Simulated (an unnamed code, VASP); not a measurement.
# Two plane-wave programs on Cu

INCAR

```
SYSTEM = Cu
PREC     = Accurate       ! precision mode
ENCUT    = 590            ! plane-wave cutoff, eV
EDIFF    = 1E-7           ! SCF threshold, eV
ISMEAR   = 0              ! smearing method
SIGMA    = 0.1            ! smearing width, eV
LREAL    = .False.        ! projectors in reciprocal space
LASPH    = .True.         ! aspherical terms in the spheres
NELM     = 300            ! most SCF steps
ALGO     = All            ! electronic algorithm
ISIF     = 3              ! what is computed and relaxed
LWAVE    = .False.        ! write WAVECAR
LCHARG   = .False.        ! write CHGCAR
GGA      = PE             ! functional
IBRION   = 2              ! ionic algorithm
NSW      = 80             ! ionic steps
EDIFFG   = -0.01          ! ionic threshold
GGA_COMPAT= .False.      
NELMIN   = 4            
ISEARCH  = 1
```

Contents of KPOINTS:

```
regular mesh
0
Gamma
  1 1 1
  0 0 0
```

The input POSCAR:

```
Cu
1.0
   -1.4427933200      1.4427933200      1.3760814500
    1.4427933200     -1.4427933200      1.3760814500
    1.4427933200      1.4427933200     -1.3760814500
Cu
1
Direct
    0.0000000000      0.0000000000      0.0000000000
```

Input for the unnamed code:

```yaml
crystal:
  lattice:
    - [-1.44279332, 1.44279332, 1.37608145]
    - [1.44279332, -1.44279332, 1.37608145]
    - [1.44279332, 1.44279332, -1.37608145]
  atoms:
    - { symbol: Cu, position: [0.0, 0.0, 0.0] }
basis:
  ecutwfc: 420
kpoints:
  mp_grid: { grid: [1, 1, 1] }
hamiltonian:
  xc: pbe
scf:
  occupations: { method: gaussian, width: 0.1 }
output:
  forces: true
  stress: true
  eigenvalues: true
relax:
  adjacent_minimum: "off"
  f_tol: 0.01
  max_steps: 60
  cell: { stress_tol: 0.05 }
```

Alike in both runs: task relaxation of cell and atoms; functional PBE; k mesh 1 × 1 × 1; occupations gaussian, width 0.1 eV; no spin polarisation.

```csv
,VASP,unnamed code
version,VASP 6.6.1,unnamed code
potentials or method,"VASP PAW PBE potentials, release 64 (Cu)","scalar-relativistic, plane waves, PAW"
plane-wave cutoff (eV),590,420
valence electrons in the cell,11,19
```

The unnamed code gave:

```
relaxed volume (Å³/atom)                                                      : 8.93
relaxed length of the cell vector where the two differ most in proportion (Å) : 2.264
```

**Question.** Which values does VASP return?

**Answer.** Relaxed volume (Å³/atom): 8.13; relaxed length of the cell vector where the two differ most in proportion (Å): 2.194.

VASP's potentials hold 11 valence electrons a cell and the unnamed code's 19, so a difference there can come from the potentials and not from the codes.

The k mesh is coarse, so the values compare programs but aren't converged. Noted on VASP's run: the volume moved by over 15 %.

How long it took:

|  | unnamed code | VASP |
| --- | --- | --- |
| wall time | 6.4 s | not given |
| run on | 1 thread | 4 cores (one MPI rank each) |
| processor | AMD EPYC (Zen 3) | AMD EPYC 7R43 (Zen 3) |
| launch command | `dft run input.yaml --threads 1 --pin off --max-ram 2560MiB --backend cpu --events-out ev --progress --plain --runs-dir out` | `mpirun -np 4 vasp_gam > vasp.out` |

Each time is that of a single run on a host shared with other jobs, which can slow it. The unnamed code's time covers its whole relaxation, of 10 steps. The unnamed code was a development build. These times show the scale of the cost.
